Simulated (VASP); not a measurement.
# ZrOs in VASP: further runs

The runs below take ZrOs through single point, with LDA.

All numbers are computed with VASP 6.6.1; they aren't measurements. Logs are shortened: lines on timing, memory, paths and dates and some standing lists are left out, and cuts for length are marked.

### 1 The cell of the first run

It takes space group P4/mmm (No. 123, tetragonal). The conventional cell has a = 3.263 Å, b = 3.263 Å, c = 3.198 Å, α = 90.00°, β = 90.00°, γ = 90.00°. Zr (site symmetry 4/mmm) has 8 Os at 2.81 Å and 6 Zr at 3.20 to 3.26 Å within 3.7 Å. Os (site symmetry 4/mmm) has 8 Zr at 2.81 Å and 6 Os at 3.20 to 3.26 Å within 3.7 Å.

### 2 Single point, LDA (zz strain of -2 %)

INCAR reads:

```
SYSTEM = ZrOs
PREC = Accurate ; ENCUT = 520
EDIFF = 1E-6 ; ISMEAR = -1
SIGMA = 0.03 ; LREAL = .False.
LASPH = .True. ; NELM = 60
ALGO = Normal ; ISIF = 2
LWAVE = .False. ; LCHARG = .False.
GGA = CA ; NBANDS = 17
```

KPOINTS reads:

```
Automatic mesh
0
Gamma
  13 13 13
  0 0 0
```

POSCAR reads:

```
ZrOs
1.0
    3.2630000000      0.0000000000      0.0000000000
    0.0000000000      3.2630000000      0.0000000000
    0.0000000000      0.0000000000      3.1977400000
Zr Os
1 1
Direct
    0.5000000000      0.5000000000      0.5000000000
    0.0000000000      0.0000000000      0.0000000000
```

Potentials or basis: VASP PAW LDA potentials, release 64 (Zr_sv, Os).

Run with:

```
$ cat potpaw_LDA.64/Zr_sv/POTCAR potpaw_LDA.64/Os/POTCAR > POTCAR
$ mpirun -np 1 vasp_std > vasp.out
```

OUTCAR:

```text
SYSTEM = ZrOs
   PREC = Accurate
   ENCUT = 520
   EDIFF = 1E-6
   ISMEAR = -1
   LREAL = .False.
   LASPH = .True.
   NELM = 60
   ISIF = 2
   GGA = CA

 ion  position               nearest neighbor table
   1  0.500  0.500  0.500-   2 2.81   2 2.81   2 2.81   2 2.81   2 2.81   2 2.81   2 2.81   2 2.81

   2  0.000  0.000  0.000-   1 2.81   1 2.81   1 2.81   1 2.81   1 2.81   1 2.81   1 2.81   1 2.81

  LATTYP: Found a simple tetragonal cell.
 ALAT       =     3.2630000000
 C/A-ratio  =     0.9800000000

  Lattice vectors:

 A1 = (   3.2630000000,   0.0000000000,   0.0000000000)
 A2 = (   0.0000000000,   3.2630000000,   0.0000000000)
 A3 = (   0.0000000000,   0.0000000000,   3.1977400000)

Analysis of symmetry for initial positions (statically):
=====================================================================
 Subroutine PRICEL returns:
 Original cell was already a primitive cell.

 Routine SETGRP: Setting up the symmetry group for a
 simple tetragonal supercell.

 Subroutine GETGRP returns: Found 16 space group operations
 (whereof 16 operations were pure point group operations)
 out of a pool of 16 trial point group operations.

The static configuration has the point symmetry D_4h.

Analysis of symmetry for dynamics (positions and initial velocities):
=====================================================================
 Subroutine PRICEL returns:
 Original cell was already a primitive cell.

 Routine SETGRP: Setting up the symmetry group for a
 simple tetragonal supercell.

 Subroutine GETGRP returns: Found 16 space group operations
 (whereof 16 operations were pure point group operations)
 out of a pool of 16 trial point group operations.

The dynamic configuration has the point symmetry D_4h.

 Subroutine INISYM returns: Found 16 space group operations
 (whereof 16 operations are pure point group operations),
 and found     1 'primitive' translations

----------------------------------------------------------------------------------------

                                     Primitive cell

  volume of cell :      34.0469

  direct lattice vectors                    reciprocal lattice vectors
     3.263000000  0.000000000  0.000000000     0.306466442  0.000000000  0.000000000
     0.000000000  3.263000000  0.000000000     0.000000000  0.306466442  0.000000000
     0.000000000  0.000000000  3.197740000     0.000000000  0.000000000  0.312720859

  length of vectors
     3.263000000  3.263000000  3.197740000     0.306466442  0.306466442  0.312720859

  position of ions in fractional coordinates (direct lattice)
     0.500000000  0.500000000  0.500000000
     0.000000000  0.000000000  0.000000000

  ion indices of the primitive-cell ions
   primitive index   ion index
                 1           1
                 2           2

----------------------------------------------------------------------------------------

 KPOINTS: Automatic mesh

Automatic generation of k-mesh.
 Grid dimensions read from file:
 generate k-points for:   13   13   13

 Generating k-lattice:

  Cartesian coordinates                     Fractional coordinates (reciprocal lattice)
     0.023574342  0.000000000  0.000000000     0.076923077  0.000000000  0.000000000
     0.000000000  0.023574342  0.000000000     0.000000000  0.076923077  0.000000000
     0.000000000  0.000000000  0.024055451     0.000000000  0.000000000  0.076923077

  Length of vectors
     0.023574342  0.023574342  0.024055451

  Shift w.r.t. Gamma in fractional coordinates (k-lattice)
     0.000000000  0.000000000  0.000000000

 Subroutine IBZKPT returns following result:
 ===========================================

 Found    196 irreducible k-points:

 Following reciprocal coordinates:
            Coordinates               Weight
  0.000000  0.000000  0.000000      1.000000
  0.076923  0.000000  0.000000      4.000000
  0.153846  0.000000  0.000000      4.000000
  0.230769  0.000000  0.000000      4.000000
  0.307692  0.000000  0.000000      4.000000
  0.384615  0.000000  0.000000      4.000000
[... 16 lines left out ...]
  0.307692  0.307692  0.000000      4.000000
  0.384615  0.307692  0.000000      8.000000
 [... further k-points ...]
   k-points           NKPTS =    196   k-points in BZ     NKDIM =    196   number of bands    NBANDS=     17
   number of dos      NEDOS =    301   number of ions     NIONS =      2
   total plane-waves  NPLWV =  13824
   dimension x,y,z NGX =    24 NGY =   24 NGZ =   24
   dimension x,y,z NGXF=    48 NGYF=   48 NGZF=   48
   ions per type =               1   1
   NGX,Y,Z   is equivalent  to a cutoff of  12.23, 12.23, 12.48 a.u.
   NGXF,Y,Z  is equivalent  to a cutoff of  24.46, 24.46, 24.95 a.u.
 SYSTEM =  ZrOs
   PREC   = accura    normal or accurate (medium, high low for compatibility)
   ISTART =      0    job   : 0-new  1-cont  2-samecut
   ICHARG =      2    charge: 1-file 2-atom 10-const
   ISPIN  =      1    spin polarized calculation?
   LNONCOLLINEAR =      F non collinear calculations
   LSORBIT =      F    spin-orbit coupling
   LASPH  =      T    aspherical Exc in radial PAW
   ENCUT  =  520.0 eV  38.22 Ry    6.18 a.u.   6.07  6.07  5.95*2*pi/ulx,y,z
   NELM   =     60;   NELMIN=  2; NELMDL= -5     # of ELM steps
   EDIFF  = 0.1E-05   stopping-criterion for ELM
   LREAL  =      F    real-space projection
   EDIFFG = 0.1E-04   stopping-criterion for IOM
   NSW    =      0    number of steps for IOM
   IBRION =     -1    ionic relax: 0-MD 1-quasi-New 2-CG
   NFREE  =      0    steps in history (QN), initial steepest desc. (CG)
   ISIF   =      2    stress and relaxation
   ISYM   =      2    0-nonsym 1-usesym 2-fastsym
   POTIM  = 0.5000    time-step for ionic-motion
   TEBEG  =    0.0;   TEEND  =   0.0 temperature during run
   PSTRESS=    0.0 pullay stress
   NELECT =      20.0000    total number of electrons
   NUPDOWN=      -1.0000    fix difference up-down
   EMIN   =  10.00;   EMAX   =-10.00  energy-range for DOS
   EFERMI =   0.00;   METHOD = LEGACY
   ISMEAR =    -1;   SIGMA  =   0.03  broadening in eV -4-tet -1-fermi 0-gaus
   EFERMI_NEDOS =   21; number of points for ismear=-14 and -15
   IALGO  =     38    algorithm
   IMIX   =      4    mixing-type and parameters
     AMIX     =   0.40;   BMIX     =  1.00
     AMIX_MAG =   1.60;   BMIX_MAG =  1.00
  volume/ion in A,a.u.               =      17.02       114.88
  Fermi-wavevector in a.u.,A,eV,Ry     =   1.371068  2.590943 25.576613  1.879828
  Thomas-Fermi vector in A             =   2.496798
   LORBIT       =      0    0 simple, 1 ext, 2 COOP (PROOUT), +10 PAW based schemes
   GGA     = CA    functional components
   LHFCALC =     F    Hartree Fock is set to
   AEXX    =    0.0000 exact exchange contribution
   IVDW    =     0    specifies the selected vdW correction
   LEPSILON=     F    determine dielectric tensor
   LRPA    =     F    only Hartree local field effects (RPA)
 non-spin polarized calculation
  energy-cutoff  :      520.00
  volume of cell :       34.05
 maximum number of plane-waves:       932
   NGX = 13   NGY = 13   NGZ = 11

 number of electron      20.0000000 magnetization

 Free energy of the ion-electron system (eV)
  ---------------------------------------------------
  ext. energy  EPLUGINS =         0.00000000
  ---------------------------------------------------
  free energy    TOTEN  =       -23.06136011 eV

  energy without entropy =      -23.05966631  energy(sigma->0) =      -23.06051321

 E-fermi :   9.9720     XC(G=0): -12.9346

 val. band max:        9.9593892922   @ k =   0.4615   0.0769   0.3846
 cond. band min:       9.9991477926   @ k =   0.4615   0.4615   0.0000
 fundamental gap:      0.0397585003
 Fermi energy:         9.9720411683

 k-point     1 :       0.0000    0.0000    0.0000
  band No.  band energies     occupation
      1     -38.4893      2.00000
      2     -16.5042      2.00000
      3     -16.5042      2.00000
      4     -16.4678      2.00000
      5       1.9468      2.00000
      6       4.5942      2.00000
[... 9 lines left out ...]
     16      18.0564      0.00000
     17      18.0564      0.00000

 k-point     2 :       0.0769    0.0000    0.0000
  band No.  band energies     occupation
      1     -38.4865      2.00000
      2     -16.5366      2.00000
      3     -16.5033      2.00000
      4     -16.4668      2.00000
      5       2.0787      2.00000
      6       4.6785      2.00000
[... 9 lines left out ...]
     16      17.6524      0.00000
     17      18.7706      0.00000

 k-point     3 :       0.1538    0.0000    0.0000
  band No.  band energies     occupation
      1     -38.4788      2.00000
      2     -16.6255      2.00000
      3     -16.5007      2.00000
      4     -16.4639      2.00000
      5       2.4624      2.00000
      6       4.8657      2.00000
[... 9 lines left out ...]
     16      16.7109      0.00000
     17      20.2000      0.00000

 k-point     4 :       0.2308    0.0000    0.0000
  band No.  band energies     occupation
      1     -38.4679      2.00000
      2     -16.7483      2.00000
      3     -16.4971      2.00000
      4     -16.4598      2.00000
      5       3.0609      2.00000
      6       5.1552      2.00000
[... 9 lines left out ...]
     16      15.7337      0.00000
     17      21.8865      0.00000
[... 343 lines left out ...]
      1     -38.4258      2.00000
      2     -16.9825      2.00000
      3     -16.6822      2.00000
      4     -16.4250      2.00000
      5       4.7728      2.00000
      6       5.6808      2.00000
[... 9 lines left out ...]
     16      15.5827      0.00000
     17      21.9660      0.00000

 k-point    23 :       0.3077    0.3077    0.0000
  band No.  band energies     occupation
      1     -38.4296      2.00000
      2     -16.8359      2.00000
      3     -16.7902      2.00000
      4     -16.4253      2.00000
      5       4.3474      2.00000
      6       5.5621      2.00000
[... 9 lines left out ...]
     16      16.3804      0.00000
     17      20.2668      0.00000

 k-point    24 :       0.3846    0.3077    0.0000
  band No.  band energies     occupation
      1     -38.4219      2.00000
      2     -16.9051      2.00000
      3     -16.7925      2.00000
      4     -16.4164      2.00000
      5       4.4272      2.00000
      6       5.4343      2.00000
[... 9 lines left out ...]
     16      15.8310      0.00000
     17      20.6459      0.00000

 [... further k-points ...]
[... 5 lines left out ...]
  --------------------------------------------------------------------------------------
  -------------------------------------------------------------------------------------
  Total       -0.9050960     -0.9050960      0.0162540      0.0000000      0.0000000     -0.0000000
  in kB      -42.5919918    -42.5919918      0.7648790      0.0000000      0.0000000     -0.0000000
  external PRESSURE =     -28.1397015 kB  Pullay stress =       0.0000000 kB

 VOLUME and BASIS-vectors are now :
 -----------------------------------------------------------------------------
  energy-cutoff  :      520.00
  volume of cell :       34.05
      direct lattice vectors                 reciprocal lattice vectors
     3.263000000  0.000000000  0.000000000     0.306466442  0.000000000  0.000000000
     0.000000000  3.263000000  0.000000000     0.000000000  0.306466442  0.000000000
     0.000000000  0.000000000  3.197740000     0.000000000  0.000000000  0.312720859

 POSITION                                       TOTAL-FORCE (eV/Angst)
 -----------------------------------------------------------------------------------
      1.63150      1.63150      1.59887         0.000000      0.000000      0.000000
      0.00000      0.00000      0.00000         0.000000      0.000000      0.000000
 -----------------------------------------------------------------------------------
    total drift:                                0.000000     -0.000000     -0.000000

  FREE ENERGIE OF THE ION-ELECTRON SYSTEM (eV)
  ---------------------------------------------------
  free  energy   TOTEN  =       -23.0613601131 eV

  energy  without entropy=      -23.0596663130  energy(sigma->0) =      -23.06051321
```

Run time: 43 s. Hardware: 1 thread of Intel Xeon Platinum 8488C (Sapphire Rapids), shared host; peak memory 0.22 GiB.

What came out:

* Free energy: -23.0614 eV
* Pressure: -2.8 GPa
* Band gap on the k mesh: zero (bands 10 and 11 overlap by 1.25 eV)

Stress tensor (GPa, compression positive):
```
-4.26  0.00  0.00
 0.00 -4.26  0.00
 0.00  0.00  0.08
```

Caveat: the cell differs from its parent crystal (zz strain of -2 %); spin-orbit coupling is left out, which moves the levels of the heavy elements.

### 3 Single point, LDA (zz strain of -1 %)

INCAR reads:

```
  PREC = Accurate
  ENCUT = 520
  EDIFF = 1E-6
  ISMEAR = -1
  SIGMA = 0.03
  LREAL = False
  LASPH = True
  NELM = 60
  ALGO = Normal
  ISIF = 2
  LWAVE = False
  LCHARG = True
  LELF = True
  LVHAR = True
  NBANDS = 17
```

KPOINTS reads:

```
regular mesh
0
Gamma
  13 13 13
```

Changes to POSCAR since step 2:

```diff
@@ -4,3 +4,3 @@
     0.0000000000      3.2630000000      0.0000000000
-    0.0000000000      0.0000000000      3.1977400000
+    0.0000000000      0.0000000000      3.2303700000
 Zr Os
```

Potentials or basis: VASP PAW LDA potentials, release 64 (Zr_sv, Os).

Run with:

```
$ cat potpaw_LDA.64/Zr_sv/POTCAR potpaw_LDA.64/Os/POTCAR > POTCAR
$ mpirun -np 1 vasp_std > vasp.out
```

Run time: 49 s. Hardware: 1 thread of Intel Xeon Platinum 8488C (Sapphire Rapids), shared host; peak memory 0.22 GiB.

The run converged. Its results:

| Property | Result |
| --- | --- |
| Free energy | -23.0576 eV |
| Pressure | -5.1 GPa |
| Band gap on the k mesh | zero (bands 10 and 11 overlap by 1.13 eV) |

Stress tensor (GPa, compression positive):
```
-5.71  0.00  0.00
 0.00 -5.71  0.00
 0.00  0.00 -3.76
```

Levels at points of the mesh, in eV from the Fermi level:
| k point | band 7 | band 8 | band 9 | band 10 | band 11 | band 12 | band 13 | band 14 |
| --- | --- | --- | --- | --- | --- | --- | --- | --- |
| (0.00, 0.00, 0.00) | -5.27 | -1.70 | -1.60 | -1.60 | 2.02 | 2.17 | 5.22 | 5.22 |

Caveat: the cell differs from its parent crystal (zz strain of -1 %); the cell stands under tension; spin-orbit coupling is left out, which moves the levels of the heavy elements.

### 4 Single point, LDA (zz strain of +1 %)

INCAR reads:

```
SYSTEM = ZrOs
ALGO = Normal
EDIFF = 1E-6
ENCUT = 520
ISIF = 2
ISMEAR = -1
LASPH = .TRUE.
LCHARG = .TRUE.
LELF = .TRUE.
LREAL = .FALSE.
LVHAR = .TRUE.
LWAVE = .FALSE.
NBANDS = 17
NELM = 60
PREC = Accurate
SIGMA = 0.03
```

KPOINTS reads:

```
k-points
0
G
  13 13 13
  0 0 0
```

Changes to POSCAR since step 3:

```diff
@@ -4,3 +4,3 @@
     0.0000000000      3.2630000000      0.0000000000
-    0.0000000000      0.0000000000      3.2303700000
+    0.0000000000      0.0000000000      3.2956300000
 Zr Os
```

Run with:

```
$ cat potpaw_LDA.64/Zr_sv/POTCAR potpaw_LDA.64/Os/POTCAR > POTCAR
$ mpirun -np 1 vasp_std > vasp.out
```

Run time: 55 s. Hardware: 1 thread of Intel Xeon Platinum 8488C (Sapphire Rapids), shared host; peak memory 0.23 GiB.

The run converged. Its results:

- Free energy: -23.0273 eV
- Pressure: -9.2 GPa
- Band gap on the k mesh: zero (bands 10 and 11 overlap by 1.08 eV)

Stress tensor (GPa, compression positive):
```
 -8.60   0.00   0.00
  0.00  -8.60   0.00
  0.00   0.00 -10.38
```

Levels at points of the mesh, in eV from the Fermi level:
```
           k point  band 6  band 7  band 8  band 9  band 10  band 11  band 12  band 13  band 14  band 15
(0.00, 0.00, 0.00)   -5.13   -5.11   -1.61   -1.61    -1.52     2.00     2.14     5.10     5.12     5.12
```

Caveat: the cell differs from its parent crystal (zz strain of +1 %); the cell stands under tension; spin-orbit coupling is left out, which moves the levels of the heavy elements.

### 5 Single point, LDA (zz strain of +2 %)

INCAR reads:

```
SYSTEM = ZrOs
PREC = Accurate
ENCUT = 520
EDIFF = 1E-6
ISMEAR = -1
SIGMA = 0.03
LREAL = .FALSE.
LASPH = .TRUE.
NELM = 80
ALGO = Normal
ISIF = 2
LWAVE = .FALSE.
LCHARG = .FALSE.
NBANDS = 17
```

KPOINTS reads:

```
Automatic mesh
0
G
  13 13 13
  0 0 0
```

Changes to POSCAR since step 4:

```diff
@@ -4,3 +4,3 @@
     0.0000000000      3.2630000000      0.0000000000
-    0.0000000000      0.0000000000      3.2956300000
+    0.0000000000      0.0000000000      3.3282600000
 Zr Os
```

Run with:

```
$ cat potpaw_LDA.64/Zr_sv/POTCAR potpaw_LDA.64/Os/POTCAR > POTCAR
$ mpirun -np 1 vasp_std > vasp.out
```

It took 51 s on 1 thread of Intel Xeon Platinum 8488C (Sapphire Rapids), shared host; peak memory 0.23 GiB.

Results (log left out):

- Free energy: -23.0019 eV
- Pressure: -11.1 GPa
- Band gap on the k mesh: zero (bands 10 and 11 overlap by 1.14 eV)

Stress tensor (GPa, compression positive):
```
 -9.92   0.00   0.00
  0.00  -9.92   0.00
  0.00   0.00 -13.42
```

Levels at points of the mesh, in eV from the Fermi level:
```tsv
k point	band 6	band 7	band 8	band 9	band 10	band 11	band 12	band 13	band 14	band 15
(0.00, 0.00, 0.00)	-5.06	-5.02	-1.60	-1.60	-1.42	1.92	2.20	5.04	5.08	5.08
```

Caveat: the cell differs from its parent crystal (zz strain of +2 %); the cell stands under tension; spin-orbit coupling is left out, which moves the levels of the heavy elements.

### 6 Single point, LDA (equal xy, yz and zx shear strains of -2 %)

INCAR reads:

```
PREC     = Accurate       # precision mode
ENCUT    = 520            # plane-wave cutoff, eV
EDIFF    = 1E-6           # SCF threshold, eV
ISMEAR   = -1             # smearing method
SIGMA    = 0.03           # smearing width, eV
LREAL    = F              # projectors in reciprocal space
LASPH    = T              # aspherical terms in the spheres
NELM     = 100            # most SCF steps
ALGO     = Normal         # electronic algorithm
ISIF     = 2              # what is computed and relaxed
LWAVE    = F              # write WAVECAR
LCHARG   = F              # write CHGCAR
GGA      = CA             # functional
NBANDS   = 17             # bands
```

KPOINTS reads:

```
Automatic mesh
0
Gamma
  13 13 13
```

POSCAR reads:

```
ZrOs
1.0
    3.2630000000     -0.0326300000     -0.0326300000
   -0.0326300000      3.2630000000     -0.0326300000
   -0.0326300000     -0.0326300000      3.2630000000
Zr Os
1 1
Direct
    0.5000000000      0.5000000000      0.5000000000
    0.0000000000      0.0000000000      0.0000000000
```

Potentials or basis: VASP PAW LDA potentials, release 64 (Zr_sv, Os).

Run with:

```
$ cat potpaw_LDA.64/Zr_sv/POTCAR potpaw_LDA.64/Os/POTCAR > POTCAR
$ mpirun -np 1 vasp_std > vasp.out
```

Wall time 31 s (1 thread of Intel Xeon 8481C, shared host); peak memory 0.25 GiB.

It converged, with:

```
Free energy            : -23.0352 eV
Pressure               : -6.9 GPa
Band gap on the k mesh : zero (bands 10 and 11 overlap by 1.05 eV)
```

Stress tensor (GPa, compression positive):
```
-6.93  1.78  1.78
 1.78 -6.93  1.78
 1.78  1.78 -6.93
```

Levels at points of the mesh, in eV from the Fermi level:
```tsv
k point	band 6	band 7	band 8	band 9	band 10	band 11	band 12	band 13	band 14	band 15
(0.00, 0.00, 0.00)	-5.21	-5.21	-1.87	-1.51	-1.51	2.10	2.10	5.01	5.01	5.46
```

Caveat: the cell differs from its parent crystal (equal xy, yz and zx shear strains of -2 %); the cell stands under tension; spin-orbit coupling is left out, which moves the levels of the heavy elements.

### 7 Overview

```tsv
cell	gap on the mesh (eV)	pressure (GPa)
a = 3.263, b = 3.263, c = 3.198 Å, 2 atoms	none	-2.8
a = 3.263, b = 3.263, c = 3.230 Å, 2 atoms	none	-5.1
a = 3.263, b = 3.263, c = 3.296 Å, 2 atoms	none	-9.2
a = 3.263, b = 3.263, c = 3.328 Å, 2 atoms	none	-11.1
a = 3.263 Å, angles 91.1°, 2 atoms	none	-6.9
```

Alike in all rows: task single point; level LDA; potentials or basis VASP PAW LDA potentials, release 64 (Zr_sv, Os); no spin polarisation; k mesh 13 × 13 × 13; cutoff (eV) 520; smearing fermi-dirac 0.03 eV.

Caveats: spin-orbit coupling is left out, which moves the levels of the heavy elements; the cell stands under tension (at least some runs).

Total energies depend on the potentials used, so only differences within one code and one set of settings carry meaning.

The gap in the log of VASP goes by the Fermi energy; the results here count the filled bands.